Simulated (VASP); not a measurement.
## BN: single point with PBE

BN:

```xyz
4
Lattice="2.4230 0.0000 0.0000 -1.2115 2.0983 0.0000 0.0000 0.0000 3.9106" Properties=species:S:1:pos:R:3 pbc="T T T"
B     0.0000    0.0000    0.0000
B     0.0000    0.0000    1.9553
N     0.0000    1.3989    0.9777
N     1.2115    0.6994    2.9330
```

```
Program             : VASP 6.6.1
Task                : single point
Functional          : PBE
Potentials or basis : VASP PAW PBE potentials, release 64 (B, N)
Cutoff              : 600 eV
k mesh              : 11 × 11 × 6
Occupations         : gaussian, width 0.01 eV
Spin                : no spin polarisation
```

```json
{
  "Pressure": "39.8 GPa",
  "Band gap on the k mesh": "2.13 eV (least direct gap 5.89 eV)"
}
```

Stress tensor (GPa, compression positive):
```
39.91  0.00  0.00
 0.00 39.91  0.00
 0.00  0.00 39.61
```

Levels at points of the mesh, in eV from the valence-band top:
```tsv
k point	band 4	band 5	band 6	band 7	band 8	band 9	band 10	band 11	band 12	band 13
(0.00, 0.00, 0.00)	-1.54	-1.54	-0.74	-0.74	-0.29	6.67	8.83	8.83	9.14	9.14
(0.00, 0.00, 0.50)	-6.47	-1.01	-1.01	-1.01	-1.01	8.09	8.09	8.18	8.18	8.18
```

Wall time 18 s on 1 thread of Intel Xeon 8481C, on a shared host, peak memory 0.14 GiB.

Caveat: the cell stands under pressure. A k mesh can miss the band edges.
